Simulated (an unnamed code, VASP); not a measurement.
Two plane-wave programs on Ir

The input INCAR:

```
PREC = Accurate
ENCUT = 500
EDIFF = 1E-6
ISMEAR = 0
SIGMA = 0.15
LREAL = False
LASPH = True
NELM = 120
ALGO = Normal
ISIF = 2
LWAVE = False
LCHARG = False
NBANDS = 14
GGA_COMPAT = False
```

Contents of KPOINTS:

```
Automatic mesh
0
Gamma
  22 22 22
```

File POSCAR:

```
Ir
1.0
    0.0000000000      1.9221777951      1.9221777951
    1.9221777951      0.0000000000      1.9221777951
    1.9221777951      1.9221777951      0.0000000000
Ir
1
Direct
    0.0000000000      0.0000000000      0.0000000000
```

Input for the unnamed code:

```yaml
crystal:
  lattice:
    - [0.0, 1.9221777951, 1.9221777951]
    - [1.9221777951, 0.0, 1.9221777951]
    - [1.9221777951, 1.9221777951, 0.0]
  atoms:
    - { symbol: Ir, position: [0.0, 0.0, 0.0] }
basis:
  ecutwfc: 420
kpoints:
  mp_grid: { grid: [22, 22, 22] }
hamiltonian:
  xc: lda
  pseudopotentials: { kind: paw, paw: { folder: soft_1 } }
scf:
  occupations: { method: gaussian, width: 0.15 }
output:
  forces: true
  stress: true
  eigenvalues: true
```

Alike in both runs: task single point; functional LDA; k mesh 22 × 22 × 22; occupations gaussian, width 0.15 eV; no spin polarisation.

|  | VASP | unnamed code |
| --- | --- | --- |
| version | VASP 6.6.1 | unnamed code |
| potentials or method | VASP PAW LDA potentials, release 64 (Ir_sv_GW), cutoff 500 eV | scalar-relativistic, plane waves, PAW |
| valence electrons in the cell | 17 | 17 |

VASP gave:

| Item | Value |
| --- | --- |
| gap on the k mesh at the Fermi level (eV) | none |
| pressure (GPa) | -11.6 |

Q: Estimate the unnamed code's values.

A: gap on the k mesh at the Fermi level (eV): none; pressure (GPa): -9.8.

LDA's correlation is that of Perdew and Zunger in VASP and of Perdew and Wang (1992) in the unnamed code. A gap of «none» marks a metal or a gap that the smearing closes.

Neither program's run includes spin-orbit coupling.

How long it took:

|  | unnamed code | VASP |
| --- | --- | --- |
| wall time | 4 s | not given |
| run on | 1 thread | 1 core |
| processor | Intel Xeon Platinum 8223CL (Skylake/Cascade Lake) | Intel Xeon Platinum 8259CL (Skylake/Cascade Lake) |
| launch command | `dft run input.yaml --threads 1 --pin off --max-ram 2048MiB --backend cpu --events-out ev --progress --plain --runs-dir out` | `mpirun -np 1 vasp_std > vasp.out` |

Each run was timed once on a shared host, so it is rough. A time includes anything else that the run computed. The unnamed code was a development build. These times show the scale of the cost.
